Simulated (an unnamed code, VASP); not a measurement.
# AlAs in VASP and in the unnamed code

```
Al As
1.0
     0.00000    2.83893    2.83893
     2.83893    0.00000    2.83893
     2.83893    2.83893    0.00000
Al As
1 1
Direct
  0.00000 0.00000 0.00000
  0.25000 0.25000 0.25000
```

Alike in both runs: task single point; functional PBE; k mesh 8 × 8 × 8; occupations fermi-dirac, width 0.02 eV; no spin polarisation.

```csv
,VASP,unnamed code
version,VASP 6.6.1,unnamed code
potentials or method,"VASP PAW PBE potentials, release 64 (Al, As)","plane waves, PAW"
plane-wave cutoff (eV),500,420
valence electrons in the cell,8,18
```

The unnamed code gave:

| Quantity | Value |
| --- | --- |
| gap on the k mesh at the Fermi level (eV) | 1.46 |
| pressure (GPa) | 1.9 |

Task: Which values does VASP return?

Result: gap on the k mesh at the Fermi level (eV): 1.45; pressure (GPa): 2.1.

VASP's potentials hold 8 valence electrons a cell and the unnamed code's 18, so a difference there can come from the potentials and not from the codes.

Cost of the runs:

- unnamed code: 1.7 s of wall time on 2 threads (processor not recorded), started by `dft run input.yaml --threads 2 --pin off --max-ram 2211MiB --backend cpu --events-out ev --progress --plain --runs-dir out`.

Each run was timed once on a shared host, so it is rough. A time includes anything else that the run computed. The unnamed code was a development build. These times show the scale of the cost.
